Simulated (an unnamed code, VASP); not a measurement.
## One calculation of TaS2, two programs

```
CELL_PARAMETERS angstrom
3.34353 0.00000 0.00000
-1.67177 2.89559 0.00000
0.00000 0.00000 23.67024
ATOMIC_POSITIONS crystal
S 0.66667 0.33333 0.19011
S 0.33333 0.66667 0.32045
S 0.22222 0.77778 0.52070
S 0.88889 0.11111 0.65104
Ta 0.00000 0.00000 0.25528
Ta 0.55556 0.44444 0.58587
```

Alike in both runs: task single point; functional PBE; dispersion D3(BJ); k mesh 12 × 12 × 1; occupations gaussian, width 0.1 eV; no spin polarisation.

```csv
,VASP,unnamed code
version,VASP 6.6.1,unnamed code
potentials or method,"VASP PAW PBE potentials, release 64 (S, Ta_pv)","scalar-relativistic, plane waves, PAW"
plane-wave cutoff (eV),400,420
valence electrons in the cell,46,50
```

VASP gave:

```
gap on the k mesh at the Fermi level (eV)  : none
rms of the force components (eV/Å)         : 0.014
work function, face that differs most (eV) : 5.01
```

**Question.** Which values does the unnamed code return?

**Answer.** gap on the k mesh at the Fermi level (eV): none; rms of the force components (eV/Å): 0.014; work function, face that differs most (eV): 5.02.

A gap of «none» marks a metal or a gap that the smearing closes. VASP's potentials hold 46 valence electrons a cell and the unnamed code's 50, so a difference there can come from the potentials and not from the codes.

Spin-orbit coupling is off throughout.

How long it took:

|  | VASP | unnamed code |
| --- | --- | --- |
| wall time | not given | 9.8 s |
| run on | 1 core | 1 thread |
| processor | Intel Xeon 8259CL | Intel Xeon 6975P-C (Granite Rapids) |
| launch command | `mpirun -np 1 vasp_std > vasp.out` | `dft run input.yaml --threads 1 --pin off --max-ram 3072MiB --backend cpu --events-out ev --progress --plain --runs-dir out` |

Each run was timed once on a host shared with other jobs, which can slow it. A time includes anything else that the run computed. The unnamed code was a development build. These times show the scale of the cost.
